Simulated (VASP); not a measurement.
Here is a VASP 6.6.1 calculation.

The input INCAR:

```
  ALGO = Normal
  EDIFF = 1E-7
  ENCUT = 520
  GGA = PE
  ISIF = 2
  ISMEAR = 0
  LASPH = True
  LCHARG = True
  LELF = True
  LREAL = False
  LVHAR = True
  LWAVE = False
  NBANDS = 19
  NELM = 80
  PREC = Accurate
  SIGMA = 0.05
```

File KPOINTS:

```
k-points
0
Gamma
  6 6 6
```

POSCAR

```
SrCl2
1.0
    0.0000000000      3.6248030883      3.5192262993
    3.4136495103      0.0000000000      3.5192262993
    3.4136495103      3.6248030883      0.0000000000
Sr Cl
1 2
Direct
    0.0000000000      0.0000000000      0.0000000000
    0.2500000000      0.2500000000      0.2500000000
    0.7500000000      0.7500000000      0.7500000000
```

Potentials or basis: VASP PAW PBE potentials, release 64 (Sr_sv, Cl).

Run with:

```console
$ cat potpaw_PBE.64/Sr_sv/POTCAR potpaw_PBE.64/Cl/POTCAR > POTCAR
$ mpirun -np 1 vasp_std > vasp.out
```

(1) Predict the band gap on the k mesh.

(2) Estimate the pressure.

## Answers

(1) 4.97 eV (least direct gap 5.26 eV).

(2) 0.2 GPa.

Caveat: the cell differs from its parent crystal (strain +e along x and -e along y -0.0300, strain +e along z and -e/2 along x and y +0.0000).

Time and hardware: the PBE single point behind this (3 atoms in its input) took 74 s (wall time) on one MPI rank of virtual AMD Turin. The host was shared, so the time is rough.
